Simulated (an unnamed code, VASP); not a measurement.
LiCl: VASP beside the unnamed code

```xyz
2
Lattice="0.0000 2.4821 2.4821 2.4821 0.0000 2.4821 2.4821 2.4821 0.0000" Properties=species:S:1:pos:R:3 pbc="T T T"
Li    0.0000    0.0000    0.0000
Cl    2.4821    2.4821    2.4821
```

Alike in both runs: functional LDA; k mesh 12 × 12 × 12; occupations gaussian, width 0.02 eV; no spin polarisation.

The unnamed code relaxed the structure, and its values are those at the end. VASP's run is a single point on that final structure, the one shown.

|  | VASP | unnamed code |
| --- | --- | --- |
| version | VASP 6.6.1 | unnamed code |
| potentials or method | VASP PAW LDA potentials, release 64 (Li_sv, Cl), cutoff 520 eV | scalar-relativistic, plane waves, PAW |
| valence electrons in the cell | 10 | 10 |

VASP gave:

* gap on the k mesh at the Fermi level (eV): 6.51
* least direct gap on the mesh (eV): 6.62

Q: What did the unnamed code give for the same quantities?

A: gap on the k mesh at the Fermi level (eV): 6.48; least direct gap on the mesh (eV): 6.60.

LDA's correlation is that of Perdew and Zunger in VASP and of Perdew and Wang (1992) in the unnamed code.

Noted on VASP's run: the cutoff is short for stress, so the pressure is rough.

How long it took:

- unnamed code: 3.7 s of wall time on 2 threads of an Arm Neoverse V1, started by `dft run input.yaml --threads 2 --pin off --max-ram 5120MiB --backend cpu --events-out ev --progress --plain --runs-dir out`.

Each run was timed once on a shared host, so it is rough. The unnamed code's time covers its whole relaxation, of 5 steps. The unnamed code was a development build. These times show the scale of the cost.
